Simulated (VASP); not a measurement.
Input of a VASP 6.6.1 run:

Contents of POSCAR:

```
F
1.0
    2.4433477453     -1.6200563013      0.1020778207
    2.4433477453      1.6200563013      0.1020778207
   -0.2930292759      0.0000000000      6.4352501714
F
4
Direct
    0.5975522268      0.9025922744      0.5970965154
    0.0974077256      0.4024477732      0.9029034846
    0.4024477732      0.0974077256      0.4029034846
    0.9025922744      0.5975522268      0.0970965154
```

The input INCAR.step1:

```
SYSTEM = F
PREC = Accurate
ENCUT = 520
ISMEAR = 0
SIGMA = 0.01
LREAL = .FALSE.
LASPH = .TRUE.
NELM = 80
NBANDS = 22
GGA = PE
ALGO = Normal
EDIFF = 1E-4
LWAVE = .TRUE.
LCHARG = .FALSE.
```

File INCAR.step2:

```
SYSTEM = F
PREC = Accurate
ENCUT = 520
EDIFF = 1E-6
ISMEAR = 0
SIGMA = 0.01
LREAL = .FALSE.
LASPH = .TRUE.
NELM = 80
ALGO = Normal
ISIF = 2
LWAVE = .FALSE.
LCHARG = .FALSE.
METAGGA = R2SCAN
LMIXTAU = .TRUE.
NBANDS = 22
ISTART = 1
```

KPOINTS

```
regular mesh
0
G
  10 10 4
  0 0 0
```

Potentials or basis: VASP PAW PBE potentials, release 64 (F).

Launch:

```sh
$ cat potpaw_PBE.64/F/POTCAR > POTCAR
$ cp INCAR.step1 INCAR
$ mpirun -np 1 vasp_std > vasp.out
$ cp INCAR.step2 INCAR
$ mpirun -np 1 vasp_std > vasp.out
```

(1) Estimate the largest force.

(2) Predict the band gap on the k mesh.

(3) Estimate the pressure.

Answers

(1) 0.546 eV/Å.

(2) 3.74 eV.

(3) 1.9 GPa.

Caveat: the cell differs from its parent crystal (strain -0.6%); the PAW data sets were made with another functional, which shifts forces and pressure a little.

The r2SCAN single point behind this (4 atoms in its input) took 7.8 min of wall time on one MPI rank of Intel Xeon 8259CL. The host was shared, so the time is rough.
